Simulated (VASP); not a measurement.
# BaZnSbF (P4/nmm) in VASP: single point with PBE

Aim: the single point of BaZnSbF with PBE.

Everything below comes from runs of VASP 6.6.1. Logs are shortened: lines on timing, memory, paths and dates and some standing lists are left out, and cuts for length are marked.

**1. The cell of the first run**

It takes space group P4/nmm (No. 129, tetragonal). The conventional cell has a = 4.411 Å, b = 4.411 Å, c = 9.719 Å, α = 90.00°, β = 90.00°, γ = 90.00°. Within 3.6 Å of Ba (site symmetry 4mm) lie 4 F at 2.64 Å and 4 Sb at 3.60 Å. Within 3.5 Å of F (site symmetry -4m2) lie 4 Ba at 2.64 Å and 4 F at 3.12 Å. Zn (site symmetry -4m2) has 4 Sb at 2.73 Å and 4 Zn at 3.12 Å within 3.6 Å. Within 3.6 Å of Sb (site symmetry 4mm) lie 4 Zn at 2.73 Å and 4 Ba at 3.60 Å.

**2. Single point, PBE**

POSCAR reads:

```
BaZnSbF
1.0
    4.4110700000      0.0000000000      0.0000000000
    0.0000000000      4.4110700000      0.0000000000
    0.0000000000      0.0000000000      9.7188040000
Ba F Zn Sb
2 2 2 2
Direct
    0.7500000000      0.7500000000      0.3507900000
    0.2500000000      0.2500000000      0.6492100000
    0.2500000000      0.7500000000      0.5000000000
    0.7500000000      0.2500000000      0.5000000000
    0.2500000000      0.7500000000      0.0000000000
    0.7500000000      0.2500000000      0.0000000000
    0.2500000000      0.2500000000      0.1660400000
    0.7500000000      0.7500000000      0.8339600000
```

INCAR.step1 reads:

```
  PREC = Accurate
  ENCUT = 520
  EDIFF = 1E-6
  ISMEAR = -1
  SIGMA = 0.1
  LREAL = F
  LASPH = T
  NELM = 100
  ALGO = Normal
  ISIF = 2
  LWAVE = F
  LCHARG = T
  GGA = PE
  NBANDS = 44
```

KPOINTS.step1 reads:

```
regular mesh
0
Gamma
  8 8 4
```

INCAR.step2 reads:

```
  PREC = Accurate
  ENCUT = 520
  EDIFF = 1E-6
  ISMEAR = -5
  SIGMA = 0.1
  LREAL = F
  LASPH = T
  NELM = 100
  ALGO = Normal
  ISIF = 2
  LWAVE = F
  LCHARG = F
  GGA = PE
  LORBIT = 11
  NEDOS = 2001
  ICHARG = 11
```

KPOINTS.step2 reads:

```
regular mesh
0
Gamma
  12 12 6
```

Potentials or basis: VASP PAW PBE potentials, release 64 (Ba_sv, F, Zn, Sb).

Launch:

```sh
> cat potpaw_PBE.64/Ba_sv/POTCAR potpaw_PBE.64/F/POTCAR potpaw_PBE.64/Zn/POTCAR potpaw_PBE.64/Sb/POTCAR > POTCAR
> cp INCAR.step1 INCAR
> cp KPOINTS.step1 KPOINTS
> mpirun -np 1 vasp_std > vasp.out
> cp INCAR.step2 INCAR
> cp KPOINTS.step2 KPOINTS
> mpirun -np 1 vasp_std > vasp.out
```

OUTCAR:

```text
PREC = Accurate
   ENCUT = 520
   EDIFF = 1E-6
   ISMEAR = -5
   LREAL = F
   LASPH = T
   NELM = 100
   ISIF = 2
   GGA = PE
   LORBIT = 11
   ICHARG = 11

 ion  position               nearest neighbor table
   1  0.750  0.750  0.351-   3 2.64   4 2.64   4 2.64   3 2.64   7 3.60   7 3.60   7 3.60   7 3.60
                             2 4.26   2 4.26   2 4.26   2 4.26
   2  0.250  0.250  0.649-   3 2.64   4 2.64   3 2.64   4 2.64   8 3.60   8 3.60   8 3.60   8 3.60
                             1 4.26   1 4.26   1 4.26   1 4.26
   3  0.250  0.750  0.500-   1 2.64   2 2.64   2 2.64   1 2.64
   4  0.750  0.250  0.500-   1 2.64   2 2.64   1 2.64   2 2.64
   5  0.250  0.750  0.000-   7 2.73   8 2.73   7 2.73   8 2.73
   6  0.750  0.250  0.000-   7 2.73   8 2.73   8 2.73   7 2.73
   7  0.250  0.250  0.166-   5 2.73   6 2.73   5 2.73   6 2.73   1 3.60   1 3.60   1 3.60   1 3.60

   8  0.750  0.750  0.834-   5 2.73   6 2.73   6 2.73   5 2.73   2 3.60   2 3.60   2 3.60   2 3.60

  LATTYP: Found a simple tetragonal cell.
 ALAT       =     4.4110700000
 C/A-ratio  =     2.2032758492

  Lattice vectors:

 A1 = (   4.4110700000,   0.0000000000,   0.0000000000)
 A2 = (   0.0000000000,   4.4110700000,   0.0000000000)
 A3 = (   0.0000000000,   0.0000000000,   9.7188040000)

Analysis of symmetry for initial positions (statically):
=====================================================================
 Subroutine PRICEL returns:
 Original cell was already a primitive cell.

 Routine SETGRP: Setting up the symmetry group for a
 simple tetragonal supercell.

 Subroutine GETGRP returns: Found 16 space group operations
 (whereof  4 operations were pure point group operations)
 out of a pool of 16 trial point group operations.

The static configuration has the point symmetry C_2h.
 The point group associated with its full space group is D_4h.

Analysis of symmetry for dynamics (positions and initial velocities):
=====================================================================
 Subroutine PRICEL returns:
 Original cell was already a primitive cell.

 Routine SETGRP: Setting up the symmetry group for a
 simple tetragonal supercell.

 Subroutine GETGRP returns: Found 16 space group operations
 (whereof  4 operations were pure point group operations)
 out of a pool of 16 trial point group operations.

The dynamic configuration has the point symmetry C_2h.
 The point group associated with its full space group is D_4h.

 Subroutine INISYM returns: Found 16 space group operations
 (whereof  4 operations are pure point group operations),
 and found     1 'primitive' translations

----------------------------------------------------------------------------------------

                                     Primitive cell

  volume of cell :     189.1040

  direct lattice vectors                    reciprocal lattice vectors
     4.411070000  0.000000000  0.000000000     0.226702365  0.000000000  0.000000000
     0.000000000  4.411070000  0.000000000     0.000000000  0.226702365  0.000000000
     0.000000000  0.000000000  9.718804000     0.000000000  0.000000000  0.102893319

  length of vectors
     4.411070000  4.411070000  9.718804000     0.226702365  0.226702365  0.102893319

  position of ions in fractional coordinates (direct lattice)
     0.750000000  0.750000000  0.350790000
     0.250000000  0.250000000  0.649210000
     0.250000000  0.750000000  0.500000000
     0.750000000  0.250000000  0.500000000
     0.250000000  0.750000000  0.000000000
     0.750000000  0.250000000  0.000000000
     0.250000000  0.250000000  0.166040000
     0.750000000  0.750000000  0.833960000

  ion indices of the primitive-cell ions
   primitive index   ion index
                 1           1
                 2           2
                 3           3
                 4           4
                 5           5
                 6           6
                 7           7
                 8           8

----------------------------------------------------------------------------------------

 KPOINTS: regular mesh

Automatic generation of k-mesh.
 Grid dimensions read from file:
 generate k-points for:   12   12    6

 Generating k-lattice:

  Cartesian coordinates                     Fractional coordinates (reciprocal lattice)
     0.018891864  0.000000000  0.000000000     0.083333333  0.000000000  0.000000000
     0.000000000  0.018891864  0.000000000     0.000000000  0.083333333  0.000000000
     0.000000000  0.000000000  0.017148886     0.000000000  0.000000000  0.166666667

  Length of vectors
     0.018891864  0.018891864  0.017148886

  Shift w.r.t. Gamma in fractional coordinates (k-lattice)
     0.000000000  0.000000000  0.000000000

 TETIRR: Found   1296 inequivalent tetrahedra from     5184

 Subroutine IBZKPT returns following result:
 ===========================================

 Found    112 irreducible k-points:

 Following reciprocal coordinates:
            Coordinates               Weight
  0.000000  0.000000  0.000000      1.000000
  0.083333  0.000000  0.000000      4.000000
  0.166667  0.000000  0.000000      4.000000
  0.250000  0.000000  0.000000      4.000000
  0.333333  0.000000  0.000000      4.000000
  0.416667  0.000000  0.000000      4.000000
[... 16 lines left out ...]
  0.333333  0.333333  0.000000      4.000000
  0.416667  0.333333  0.000000      8.000000
 [... further k-points ...]
   k-points           NKPTS =    112   k-points in BZ     NKDIM =    112   number of bands    NBANDS=     40
   number of dos      NEDOS =   2001   number of ions     NIONS =      8
   total plane-waves  NPLWV =  93312
   dimension x,y,z NGX =    36 NGY =   36 NGZ =   72
   dimension x,y,z NGXF=    72 NGYF=   72 NGZF=  144
   ions per type =               2   2   2   2
   NGX,Y,Z   is equivalent  to a cutoff of  13.57, 13.57, 12.32 a.u.
   NGXF,Y,Z  is equivalent  to a cutoff of  27.14, 27.14, 24.63 a.u.
 SYSTEM =  unknown system
   PREC   = accura    normal or accurate (medium, high low for compatibility)
   ISTART =      0    job   : 0-new  1-cont  2-samecut
   ICHARG =     11    charge: 1-file 2-atom 10-const
   ISPIN  =      1    spin polarized calculation?
   LNONCOLLINEAR =      F non collinear calculations
   LSORBIT =      F    spin-orbit coupling
   LASPH  =      T    aspherical Exc in radial PAW
   ENCUT  =  520.0 eV  38.22 Ry    6.18 a.u.   8.20  8.20 18.07*2*pi/ulx,y,z
   NELM   =    100;   NELMIN=  2; NELMDL=  0     # of ELM steps
   EDIFF  = 0.1E-05   stopping-criterion for ELM
   LREAL  =      F    real-space projection
   EDIFFG = 0.1E-04   stopping-criterion for IOM
   NSW    =      0    number of steps for IOM
   IBRION =     -1    ionic relax: 0-MD 1-quasi-New 2-CG
   NFREE  =      0    steps in history (QN), initial steepest desc. (CG)
   ISIF   =      2    stress and relaxation
   ISYM   =      2    0-nonsym 1-usesym 2-fastsym
   POTIM  = 0.5000    time-step for ionic-motion
   TEBEG  =    0.0;   TEEND  =   0.0 temperature during run
   PSTRESS=    0.0 pullay stress
   NELECT =      68.0000    total number of electrons
   NUPDOWN=      -1.0000    fix difference up-down
   EMIN   =  10.00;   EMAX   =-10.00  energy-range for DOS
   EFERMI =   0.00;   METHOD = LEGACY
   ISMEAR =    -5;   SIGMA  =   0.10  broadening in eV -4-tet -1-fermi 0-gaus
   EFERMI_NEDOS =   21; number of points for ismear=-14 and -15
   IALGO  =     38    algorithm
   IMIX   =      4    mixing-type and parameters
     AMIX     =   0.40;   BMIX     =  1.00
     AMIX_MAG =   1.60;   BMIX_MAG =  1.00
  volume/ion in A,a.u.               =      23.64       159.52
  Fermi-wavevector in a.u.,A,eV,Ry     =   1.164155  2.199934 18.439396  1.355257
  Thomas-Fermi vector in A             =   2.300697
   LORBIT       =     11    0 simple, 1 ext, 2 COOP (PROOUT), +10 PAW based schemes
   GGA     = PE    functional components
   LHFCALC =     F    Hartree Fock is set to
   AEXX    =    0.0000 exact exchange contribution
   IVDW    =     0    specifies the selected vdW correction
   LEPSILON=     F    determine dielectric tensor
   LRPA    =     F    only Hartree local field effects (RPA)
 non-spin polarized calculation
 Fermi weights with tetrahedron method with Bloechl corrections
  energy-cutoff  :      520.00
  volume of cell :      189.10
 maximum number of plane-waves:      5121
 NGX is ok and might be reduce to    36

 number of electron      67.9999972 magnetization

 Free energy of the ion-electron system (eV)
  ---------------------------------------------------
  ext. energy  EPLUGINS =         0.00000000
  ---------------------------------------------------
  free energy    TOTEN  =       -32.11447818 eV

  energy without entropy =      -32.11447818  energy(sigma->0) =      -32.11447818

 E-fermi :   4.2149     XC(G=0):  -9.5425

 val. band max:        4.2414232675   @ k =   0.0000   0.0000   0.0000
 cond. band min:       4.2093570023   @ k =   0.0833   0.0000   0.3333
 fundamental gap:     -0.0320662652
 Fermi energy:         4.2149458332

 k-point     1 :       0.0000    0.0000    0.0000
  band No.  band energies     occupation
      1     -23.8785      2.00000
      2     -23.6837      2.00000
      3     -19.9146      2.00000
      4     -19.9077      2.00000
      5      -9.0815      2.00000
      6      -9.0815      2.00000
[... 32 lines left out ...]
     39       6.9504      0.00000
[... 988 lines left out ...]
     39       8.4302      0.00000
     40       8.6667      0.00000

 [... further k-points ...]

------------------------ aborting loop because EDIFF is reached ----------------------------------------

  FORCE on cell =-STRESS in cart. coord.  units (eV):
  Direction    XX          YY          ZZ          XY          YZ          ZX
  --------------------------------------------------------------------------------------
  -------------------------------------------------------------------------------------
  Total        3.8962513      3.8962513      3.4543646     -0.0000000      0.0000000      0.0000000
  in kB       33.0108588     33.0108588     29.2669881     -0.0000000      0.0000000      0.0000000
  external PRESSURE =      31.7629019 kB  Pullay stress =       0.0000000 kB

 VOLUME and BASIS-vectors are now :
 -----------------------------------------------------------------------------
  energy-cutoff  :      520.00
  volume of cell :      189.10
      direct lattice vectors                 reciprocal lattice vectors
     4.411070000  0.000000000  0.000000000     0.226702365  0.000000000  0.000000000
     0.000000000  4.411070000  0.000000000     0.000000000  0.226702365  0.000000000
     0.000000000  0.000000000  9.718804000     0.000000000  0.000000000  0.102893319

 POSITION                                       TOTAL-FORCE (eV/Angst)
 -----------------------------------------------------------------------------------
      3.30830      3.30830      3.40926        -0.000000      0.000000     -0.323949
      1.10277      1.10277      6.30954         0.000000      0.000000      0.323949
      1.10277      3.30830      4.85940        -0.000000     -0.000000      0.000000
      3.30830      1.10277      4.85940         0.000000      0.000000      0.000000
      1.10277      3.30830      0.00000         0.000000      0.000000     -0.000000
      3.30830      1.10277      0.00000        -0.000000      0.000000      0.000000
      1.10277      1.10277      1.61371         0.000000     -0.000000      0.210635
      3.30830      3.30830      8.10509         0.000000      0.000000     -0.210635
 -----------------------------------------------------------------------------------
    total drift:                                0.000000      0.000000      0.000000

  FREE ENERGIE OF THE ION-ELECTRON SYSTEM (eV)
  ---------------------------------------------------
  free  energy   TOTEN  =       -32.1144781782 eV

  energy  without entropy=      -32.1144781782  energy(sigma->0) =      -32.11447818

 total charge

# of ion       s       p       d       tot
------------------------------------------
    1        2.005   5.624   0.271   7.900
    2        2.005   5.624   0.271   7.900
    3        1.737   4.362   0.000   6.099
    4        1.737   4.362   0.000   6.099
    5        0.557   0.415   9.747  10.719
    6        0.557   0.415   9.747  10.719
    7        1.124   1.386   0.019   2.528
    8        1.124   1.386   0.019   2.528
--------------------------------------------------
tot         10.846  23.575  20.074  54.494
```

Run time: 16 min. Hardware: 1 thread of AMD EPYC (Zen 4), shared host; peak memory 0.85 GiB.

Results:

* Valence electrons inside the program's atomic spheres: Ba 7.90; F 6.10; Zn 10.72; Sb 2.53

Caveat: spin-orbit coupling is left out, which moves the levels of the heavy elements.
